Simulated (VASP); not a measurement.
# In2BiP: single point with r2SCAN

The system is In2BiP.

```
P In Bi
1.0
     8.91790    0.00000    0.00000
     0.00000    8.91790    0.00000
     0.00000    0.00000    6.36747
P In Bi
4 8 4
Direct
  0.00145 0.99990 0.00206
  0.99933 0.49983 0.00253
  0.50044 0.00960 0.99129
  0.49372 0.50295 0.99217
  0.99775 0.25210 0.77667
  0.25014 0.99836 0.21482
  0.99873 0.74954 0.78452
  0.24703 0.49824 0.21635
  0.50432 0.24880 0.78058
  0.75005 0.99976 0.22339
  0.50148 0.74897 0.78533
  0.74880 0.49943 0.22008
  0.25153 0.24779 0.50120
  0.25223 0.74931 0.49682
  0.75138 0.25180 0.50321
  0.74824 0.74967 0.49699
```

| Quantity | Value |
| --- | --- |
| Program | VASP 6.6.1 |
| Task | single point |
| Functional | r2SCAN |
| Potentials or basis | VASP PAW PBE potentials, release 64 (P, In_d, Bi_d) |
| Cutoff | 520 eV |
| k mesh | 2 × 2 × 2 |
| Occupations | fermi-dirac, width 0.026 eV |
| Spin | no spin polarisation |
| Dipole correction | no |
| Further INCAR settings | LREAL = Auto; ALGO = Normal; EDIFF = 1e-06; NBANDS = 106 |

| Property | Result |
| --- | --- |
| Pressure | 0.2 GPa |
| Largest force | 0.890 eV/Å |
| Band gap on the k mesh | 0.03 eV |

Forces in eV/Å, atoms in the order of the input:
```
P   -0.229  0.107 -0.151
P   -0.169 -0.012 -0.151
P    0.089 -0.720  0.514
P    0.337 -0.284  0.388
In   0.326 -0.103  0.372
In   0.120  0.107  0.002
In   0.109  0.061 -0.129
In   0.104 -0.053  0.126
In  -0.255  0.473 -0.161
In  -0.036  0.156 -0.295
In  -0.084  0.369 -0.175
In  -0.210  0.024 -0.273
Bi   0.038  0.013 -0.102
Bi  -0.098 -0.028  0.148
Bi  -0.109 -0.060 -0.306
Bi   0.067 -0.047  0.194
```

Stress tensor (GPa, compression positive):
```
 0.13  0.03  0.05
 0.03  0.61 -0.28
 0.05 -0.28 -0.02
```

Levels at points of the mesh, in eV from the valence-band top:
| k point | band 88 | band 89 | band 90 | band 91 | band 92 | band 93 | band 94 | band 95 | band 96 | band 97 |
| --- | --- | --- | --- | --- | --- | --- | --- | --- | --- | --- |
| (0.00, 0.00, 0.00) | -0.79 | -0.47 | -0.46 | -0.34 | 0.00 | 0.03 | 0.74 | 1.43 | 1.51 | 1.56 |
| (0.50, 0.00, 0.00) | -1.79 | -1.41 | -1.32 | -0.24 | -0.11 | 0.97 | 1.06 | 1.82 | 1.88 | 2.06 |
| (0.00, 0.50, 0.00) | -1.80 | -1.39 | -1.34 | -0.19 | -0.10 | 1.03 | 1.06 | 1.83 | 1.92 | 2.11 |
| (0.50, 0.50, 0.00) | -1.63 | -1.51 | -1.47 | -1.46 | -1.40 | 1.81 | 1.86 | 1.90 | 1.97 | 2.02 |
| (0.00, 0.00, 0.50) | -1.22 | -0.87 | -0.86 | -0.35 | -0.34 | 0.33 | 0.35 | 0.66 | 0.71 | 1.30 |
| (0.50, 0.00, 0.50) | -1.82 | -1.45 | -1.40 | -0.70 | -0.56 | 1.17 | 1.25 | 1.86 | 1.94 | 2.06 |
| (0.00, 0.50, 0.50) | -1.85 | -1.45 | -1.44 | -0.67 | -0.57 | 1.25 | 1.28 | 1.89 | 1.92 | 2.09 |
| (0.50, 0.50, 0.50) | -1.41 | -1.12 | -1.09 | -1.05 | -1.03 | 1.90 | 1.92 | 2.02 | 2.11 | 2.16 |

It took 32 min on 1 thread of Intel(R) Xeon(R) Platinum 8488C (Sapphire Rapids) (shared host), peak memory 0.72 GiB.

Caveat: the k points lie up to 0.49 Å⁻¹ apart; the atoms stand as in a frame of molecular dynamics; the PAW data sets were made with another functional, which shifts forces and pressure a little; spin-orbit coupling is left out, which moves the levels of the heavy elements. A k mesh can miss the band edges.
